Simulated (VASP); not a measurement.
Input of a VASP 6.6.1 run:

INCAR

```
ALGO = Normal ; EDIFF = 1E-7
EDIFFG = -0.01 ; ENCUT = 600
GGA = PE ; GGA_COMPAT = F
IBRION = 2 ; ISIF = 3
ISMEAR = 0 ; LASPH = T
LCHARG = F ; LMAXMIX = 6
LREAL = F ; LWAVE = F
NELM = 200 ; NELMIN = 4
NSW = 100 ; PREC = Accurate
SIGMA = 0.1
```

File KPOINTS:

```
k-points
0
Gamma
  12 12 4
```

POSCAR

```
HoSi2O
1.0
    3.4594770259      0.0000000000      0.0000000000
    0.0000000000      3.4594770259      0.0000000000
    0.0000000000      0.0000000000     10.9119604571
Ho Si O
2 4 2
Direct
    0.0000000000      0.5000000000      0.7793192681
    0.5000000000      0.0000000000      0.2206807319
    0.0000000000      0.0000000000      0.0000000000
    0.5000000000      0.5000000000      0.0000000000
    0.0000000000      0.5000000000      0.4019083807
    0.5000000000      0.0000000000      0.5980916193
    0.5000000000      0.5000000000      0.5000000000
    0.0000000000      0.0000000000      0.5000000000
```

Potentials or basis: VASP PAW PBE potentials, release 64 (Ho_3, Si, O), 4f in core.

Launch:

```console
$ cat potpaw_PBE.64/Ho_3/POTCAR potpaw_PBE.64/Si/POTCAR potpaw_PBE.64/O/POTCAR > POTCAR
$ mpirun -np 1 vasp_std > vasp.out
```

Q: Predict the relaxed volume.

A: 16.39 Å³/atom.

Q: What does it give for the space group after relaxing (to 0.1 Å)?

A: P4/nmm (No. 129).

Stress tensor (GPa, compression positive):
```
-0.02  0.00  0.00
 0.00 -0.02  0.00
 0.00  0.00  0.09
```

Caveat: spin-orbit coupling is left out, which moves the levels of the heavy elements; the 4f electrons are frozen in the core, so they carry no moment and show no levels; the run has no spin polarisation. Spin polarisation is off, so any magnetic state and its effect on volume and gap are missing.

Cost: the PBE cell relaxation behind this (8 atoms in its input) took 19 min of wall time on one MPI rank of Intel Xeon Platinum 8124M (Skylake/Cascade Lake). The host was shared with other jobs, which can slow a run.
